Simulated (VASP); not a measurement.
# SnS2 in VASP: single point with PBE+D3(BJ)

Aim: the single point of SnS2 with PBE+D3(BJ).

Everything below comes from runs of VASP 6.6.1. Logs are shortened: lines on timing, memory, paths and dates and some standing lists are left out, and cuts for length are marked.

**1. The cell of the first run**

The cell holds a slab with vacuum, 3 atoms: a = 3.664 Å, b = 3.664 Å, c = 23.780 Å, α = 90.00°, β = 90.00°, γ = 120.00°.

**2. Single point, PBE+D3(BJ)**

Contents of INCAR:

```
SYSTEM = SnS2
ALGO     = Normal         ! electronic algorithm
DIPOL    = 0.5 0.5 0.384
EDIFF    = 1E-6           ! SCF threshold, eV
ENCUT    = 400            ! plane-wave cutoff, eV
GGA      = PE             ! functional
GGA_COMPAT= .FALSE.      
IDIPOL   = 3            
ISIF     = 2              ! what is computed and relaxed
ISMEAR   = 0              ! smearing method
IVDW     = 12             ! dispersion correction
LASPH    = .TRUE.         ! aspherical terms in the spheres
LCHARG   = .FALSE.        ! write CHGCAR
LDIPOL   = .TRUE.       
LREAL    = .FALSE.        ! projectors in reciprocal space
LWAVE    = .FALSE.        ! write WAVECAR
NBANDS   = 20             ! bands
NELM     = 120            ! most SCF steps
NELMDL   = -8           
PREC     = Accurate       ! precision mode
SIGMA    = 0.04           ! smearing width, eV
```

Contents of KPOINTS:

```
k-points
0
G
  12 12 1
  0 0 0
```

Contents of POSCAR:

```
SnS2
1.0
    3.6644076159      0.0000000000      0.0000000000
   -1.8322038079      3.1734700852      0.0000000000
    0.0000000000      0.0000000000     23.7800000000
S Sn
2 1
Direct
    0.3333333333      0.6666666667      0.3220703697
    0.6666666667      0.3333333333      0.4469932074
    0.0000000000      0.0000000000      0.3843832007
```

Potentials or basis: VASP PAW PBE potentials, release 64 (S, Sn_d).

The run is started by

```sh
$ cat potpaw_PBE.64/S/POTCAR potpaw_PBE.64/Sn_d/POTCAR > POTCAR
$ mpirun -np 1 vasp_std > vasp.out
```

OUTCAR:

```text
SYSTEM = SnS2
   EDIFF = 1E-6
   ENCUT = 400
   GGA = PE
   ISIF = 2
   ISMEAR = 0
   IVDW = 12
   LASPH = .TRUE.
   LREAL = .FALSE.
   NELM = 120
   NELMDL = -8
   PREC = Accurate
 IVDW          = 12

 ion  position               nearest neighbor table
   1  0.333  0.667  0.322-   3 2.58   3 2.58   3 2.58
   2  0.667  0.333  0.447-   3 2.59   3 2.59   3 2.59
   3  0.000  0.000  0.384-   1 2.58   1 2.58   1 2.58   2 2.59   2 2.59   2 2.59

  LATTYP: Found a hexagonal cell.
 ALAT       =     3.6644076159
 C/A-ratio  =     6.4894527281

  Lattice vectors:

 A1 = (   3.6644076159,   0.0000000000,   0.0000000000)
 A2 = (  -1.8322038079,   3.1734700852,   0.0000000000)
 A3 = (   0.0000000000,   0.0000000000,  23.7800000000)

Analysis of symmetry for initial positions (statically):
=====================================================================
 Subroutine PRICEL returns:
 Original cell was already a primitive cell.

 Routine SETGRP: Setting up the symmetry group for a
 hexagonal supercell.

 Subroutine GETGRP returns: Found  6 space group operations
 (whereof  6 operations were pure point group operations)
 out of a pool of 24 trial point group operations.

The static configuration has the point symmetry C_3v.

Analysis of symmetry for dynamics (positions and initial velocities):
=====================================================================
 Subroutine PRICEL returns:
 Original cell was already a primitive cell.

 Routine SETGRP: Setting up the symmetry group for a
 hexagonal supercell.

 Subroutine GETGRP returns: Found  6 space group operations
 (whereof  6 operations were pure point group operations)
 out of a pool of 24 trial point group operations.

The dynamic configuration has the point symmetry C_3v.

 Subroutine INISYM returns: Found  6 space group operations
 (whereof  6 operations are pure point group operations),
 and found     1 'primitive' translations

----------------------------------------------------------------------------------------

                                     Primitive cell

  volume of cell :     276.5350

  direct lattice vectors                    reciprocal lattice vectors
     3.664407616  0.000000000  0.000000000     0.272895405  0.157556235  0.000000000
    -1.832203808  3.173470085  0.000000000     0.000000000  0.315112471  0.000000000
     0.000000000  0.000000000 23.780000000     0.000000000  0.000000000  0.042052145

  length of vectors
     3.664407616  3.664407616 23.780000000     0.315112471  0.315112471  0.042052145

  position of ions in fractional coordinates (direct lattice)
     0.333333333  0.666666667  0.322070370
     0.666666667  0.333333333  0.446993207
     0.000000000  0.000000000  0.384383201

  ion indices of the primitive-cell ions
   primitive index   ion index
                 1           1
                 2           2
                 3           3

----------------------------------------------------------------------------------------

 KPOINTS: k-points

Automatic generation of k-mesh.
 Grid dimensions read from file:
 generate k-points for:   12   12    1

 Generating k-lattice:

  Cartesian coordinates                     Fractional coordinates (reciprocal lattice)
     0.022741284  0.013129686  0.000000000     0.083333333  0.000000000  0.000000000
     0.000000000  0.026259373  0.000000000     0.000000000  0.083333333  0.000000000
     0.000000000  0.000000000  0.042052145     0.000000000  0.000000000  1.000000000

  Length of vectors
     0.026259373  0.026259373  0.042052145

  Shift w.r.t. Gamma in fractional coordinates (k-lattice)
     0.000000000  0.000000000  0.000000000

 Subroutine IBZKPT returns following result:
 ===========================================

 Found     19 irreducible k-points:

 Following reciprocal coordinates:
            Coordinates               Weight
  0.000000  0.000000  0.000000      1.000000
  0.083333 -0.000000  0.000000      6.000000
  0.166667 -0.000000  0.000000      6.000000
  0.250000  0.000000  0.000000      6.000000
  0.333333 -0.000000  0.000000      6.000000
  0.416667 -0.000000  0.000000      6.000000
[... 11 lines left out ...]
  0.333333  0.250000  0.000000     12.000000
  0.333333  0.333333  0.000000      2.000000
   k-points           NKPTS =     19   k-points in BZ     NKDIM =     19   number of bands    NBANDS=     20
   number of dos      NEDOS =    301   number of ions     NIONS =      3
   total plane-waves  NPLWV =  92160
   dimension x,y,z NGX =    24 NGY =   24 NGZ =  160
   dimension x,y,z NGXF=    48 NGYF=   48 NGZF=  320
   ions per type =               2   1
   NGX,Y,Z   is equivalent  to a cutoff of  10.89, 10.89, 11.19 a.u.
   NGXF,Y,Z  is equivalent  to a cutoff of  21.78, 21.78, 22.37 a.u.
 SYSTEM =  SnS2
   PREC   = accura    normal or accurate (medium, high low for compatibility)
   ISTART =      0    job   : 0-new  1-cont  2-samecut
   ICHARG =      2    charge: 1-file 2-atom 10-const
   ISPIN  =      1    spin polarized calculation?
   LNONCOLLINEAR =      F non collinear calculations
   LSORBIT =      F    spin-orbit coupling
   LASPH  =      T    aspherical Exc in radial PAW
   ENCUT  =  400.0 eV  29.40 Ry    5.42 a.u.   5.98  5.98 38.78*2*pi/ulx,y,z
   NELM   =    120;   NELMIN=  2; NELMDL= -8     # of ELM steps
   EDIFF  = 0.1E-05   stopping-criterion for ELM
   LREAL  =      F    real-space projection
   EDIFFG = 0.1E-04   stopping-criterion for IOM
   NSW    =      0    number of steps for IOM
   IBRION =     -1    ionic relax: 0-MD 1-quasi-New 2-CG
   NFREE  =      0    steps in history (QN), initial steepest desc. (CG)
   ISIF   =      2    stress and relaxation
   ISYM   =      2    0-nonsym 1-usesym 2-fastsym
   POTIM  = 0.5000    time-step for ionic-motion
   TEBEG  =    0.0;   TEEND  =   0.0 temperature during run
   PSTRESS=    0.0 pullay stress
   NELECT =      26.0000    total number of electrons
   NUPDOWN=      -1.0000    fix difference up-down
   EMIN   =  10.00;   EMAX   =-10.00  energy-range for DOS
   EFERMI =   0.00;   METHOD = LEGACY
   ISMEAR =     0;   SIGMA  =   0.04  broadening in eV -4-tet -1-fermi 0-gaus
   EFERMI_NEDOS =   21; number of points for ismear=-14 and -15
   IALGO  =     38    algorithm
   IMIX   =      4    mixing-type and parameters
     AMIX     =   0.40;   BMIX     =  1.00
     AMIX_MAG =   1.60;   BMIX_MAG =  1.00
  volume/ion in A,a.u.               =      92.18       622.05
  Fermi-wavevector in a.u.,A,eV,Ry     =   0.744416  1.406743  7.539747  0.554156
  Thomas-Fermi vector in A             =   1.839763
   LORBIT       =      0    0 simple, 1 ext, 2 COOP (PROOUT), +10 PAW based schemes
   GGA     = PE    functional components
   LHFCALC =     F    Hartree Fock is set to
   AEXX    =    0.0000 exact exchange contribution
   IVDW    =    12    specifies the selected vdW correction
   LEPSILON=     F    determine dielectric tensor
   LRPA    =     F    only Hartree local field effects (RPA)
 non-spin polarized calculation
 Gauss-broadening in eV      SIGMA  =   0.04
  energy-cutoff  :      400.00
  volume of cell :      276.53
 maximum number of plane-waves:      5106
 NGX is ok and might be reduce to    24
   NGX = 11   NGY = 11   NGZ = 77

 dipolmoment           0.000000      0.000000     -0.000001 electrons x Angstroem

 number of electron      26.0000003 magnetization

 dipolmoment           0.000000      0.000000      0.001285 electrons x Angstroem

 Free energy of the ion-electron system (eV)
  ---------------------------------------------------
  ext. energy  EPLUGINS =         0.00000000
  ---------------------------------------------------
  free energy    TOTEN  =       -13.20717344 eV

  energy without entropy =      -13.20717344  energy(sigma->0) =      -13.20717344

 E-fermi :  -3.7602     XC(G=0):  -2.8038

 val. band max:       -3.9809766227   @ k =   0.1667  -0.0000   0.0000
 cond. band min:      -2.4104350901   @ k =   0.5000   0.0000   0.0000
 fundamental gap:      1.5705415326
 Fermi energy:        -3.7601619867

 k-point     1 :       0.0000    0.0000    0.0000
  band No.  band energies     occupation
      1     -24.7503      2.00000
      2     -24.7503      2.00000
      3     -24.7085      2.00000
      4     -24.6839      2.00000
      5     -24.6839      2.00000
      6     -17.3811      2.00000
[... 12 lines left out ...]
     19       2.4048      0.00000
     20       2.9862      0.00000

 k-point     2 :       0.0833   -0.0000    0.0000
  band No.  band energies     occupation
      1     -24.7541      2.00000
      2     -24.7461      2.00000
      3     -24.7055      2.00000
      4     -24.6868      2.00000
      5     -24.6838      2.00000
      6     -17.3050      2.00000
[... 12 lines left out ...]
     19       2.5705      0.00000
     20       3.1131      0.00000

 k-point     3 :       0.1667   -0.0000    0.0000
  band No.  band energies     occupation
      1     -24.7659      2.00000
      2     -24.7357      2.00000
      3     -24.6991      2.00000
      4     -24.6914      2.00000
      5     -24.6825      2.00000
      6     -17.0808      2.00000
[... 12 lines left out ...]
     19       2.9778      0.00000
     20       3.4542      0.00000

 k-point     4 :       0.2500    0.0000    0.0000
  band No.  band energies     occupation
      1     -24.7840      2.00000
      2     -24.7248      2.00000
      3     -24.7054      2.00000
      4     -24.6810      2.00000
      5     -24.6773      2.00000
      6     -16.7237      2.00000
[... 314 lines left out ...]
 k-point    18 :       0.3333    0.2500    0.0000
  band No.  band energies     occupation
      1     -24.7882      2.00000
      2     -24.7501      2.00000
      3     -24.6977      2.00000
      4     -24.6752      2.00000
      5     -24.6570      2.00000
      6     -15.3050      2.00000
[... 12 lines left out ...]
     19       5.1746      0.00000
     20       5.4629      0.00000

 k-point    19 :       0.3333    0.3333    0.0000
  band No.  band energies     occupation
      1     -24.7701      2.00000
      2     -24.7692      2.00000
      3     -24.6847      2.00000
      4     -24.6847      2.00000
      5     -24.6597      2.00000
      6     -15.0711      2.00000
[... 12 lines left out ...]
     19       5.2689      0.00000
     20       5.2943      0.00000

------------------------ aborting loop because EDIFF is reached ----------------------------------------

 vacuum level on the upper side and lower side of the slab       (xc-potential included)        -0.006        -0.024

 Edisp (eV)   -0.69599

 E8    (eV) :    -0.3052

  FORCE on cell =-STRESS in cart. coord.  units (eV):
  Direction    XX          YY          ZZ          XY          YZ          ZX
  --------------------------------------------------------------------------------------
  -------------------------------------------------------------------------------------
  Total      -0.07310    -0.07310    -0.08146    -0.00000     0.00000    -0.00000
  in kB      -0.42350    -0.42350    -0.47195    -0.00000     0.00000    -0.00000
  external pressure =       -0.44 kB  Pullay stress =        0.00 kB

 VOLUME and BASIS-vectors are now :
 -----------------------------------------------------------------------------
  energy-cutoff  :      400.00
  volume of cell :      276.53
      direct lattice vectors                 reciprocal lattice vectors
     3.664407616  0.000000000  0.000000000     0.272895405  0.157556235  0.000000000
    -1.832203808  3.173470085  0.000000000     0.000000000  0.315112471  0.000000000
     0.000000000  0.000000000 23.780000000     0.000000000  0.000000000  0.042052145

 POSITION                                       TOTAL-FORCE (eV/Angst)
 -----------------------------------------------------------------------------------
     -0.00000      2.11565      7.65883         0.000000     -0.000000     -0.015866
      1.83220      1.05782     10.62950         0.000000     -0.000000     -0.051389
      0.00000      0.00000      9.14063        -0.000000      0.000000      0.067255
 -----------------------------------------------------------------------------------
    total drift:                                0.000000      0.000000     -0.000072

  FREE ENERGIE OF THE ION-ELECTRON SYSTEM (eV)
  ---------------------------------------------------
  free  energy   TOTEN  =       -13.9031628570 eV

  energy  without entropy=      -13.9031628570  energy(sigma->0) =      -13.90316286

 vacuum level on the upper side and lower side of the slab         2.705         2.688
```

Wall time 88 s (1 thread of Intel Xeon (Emerald Rapids), shared host); peak memory 0.32 GiB.

Results:

```
Free energy                : -13.9032 eV
Largest force              : 0.067 eV/Å
Band gap on the k mesh     : 1.57 eV (least direct gap 1.83 eV)
Dispersion energy per atom : -0.232 eV
```

Forces in eV/Å, atoms in the order of the input:
```
S    0.000  0.000 -0.016
S    0.000  0.000 -0.051
Sn   0.000  0.000  0.067
```

Levels at points of the mesh, in eV from the valence-band top:
```csv
k point,band 10,band 11,band 12,band 13,band 14,band 15,band 16,band 17
"(0.00, 0.00, 0.00)",-0.46,-0.46,-0.08,-0.08,2.45,3.87,5.48,5.48
"(0.50, 0.00, 0.00)",-2.20,-2.04,-0.52,-0.26,1.57,4.80,6.33,6.35
```

Caveat: spin-orbit coupling is left out, which moves the levels of the heavy elements.
